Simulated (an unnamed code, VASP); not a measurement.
Two plane-wave programs on Al2O

```
Al O
1.0
     2.85621    0.00000    0.00000
     0.00000    2.85621    0.00000
     0.00000    0.00000    8.50747
Al O
4 2
Cartesian
  0.0000 0.0000 7.0286
  0.0000 0.0000 1.4789
  0.0000 0.0000 4.2537
  1.4281 1.4281 0.0000
  1.4281 1.4281 2.8240
  1.4281 1.4281 5.6834
```

Change from the starting cell: species swapped into the Fe2Si type (P4/mmm, No. 123).

Alike in both runs: task relaxation of cell and atoms; functional PBE; k mesh 6 × 6 × 2; occupations gaussian, width 0.1 eV; no spin polarisation.

|  | VASP | unnamed code |
| --- | --- | --- |
| version | VASP 6.6.1 | unnamed code |
| potentials or method | VASP PAW PBE potentials, release 64 (Al, O), cutoff 600 eV | scalar-relativistic, plane waves, PAW |
| valence electrons in the cell | 24 | 24 |

VASP gave:

| Property | Result |
| --- | --- |
| gap on the k mesh at the Fermi level, each at its own relaxed structure (eV) | none |
| relaxed volume (Å³/atom) | 13.87 |
| relaxed cell length with the largest relative difference (Å) | 11.301 |

Task: Which values does the unnamed code return?

Result: gap on the k mesh at the Fermi level, each at its own relaxed structure (eV): none; relaxed volume (Å³/atom): 16.23; relaxed cell length with the largest relative difference (Å): 13.932.

A gap of «none» marks a metal or a gap that the smearing closes. One of these differences is far larger than is usual between the two programs; its cause wasn't traced.

The k mesh is coarse, so the values compare programs but aren't converged. Noted on VASP's run: the volume moved by over 15 %.

Run times:

- unnamed code: 51 s of wall time on 1 thread of an Arm Neoverse V1, started by `dft run input.yaml --threads 1 --pin off --max-ram 2560MiB --backend cpu --events-out ev --progress --plain --runs-dir out`.

Each time is that of a single run on a shared host, so it is rough. The unnamed code's time covers its whole relaxation, of 24 steps. The unnamed code was a development build. These times show the scale of the cost.
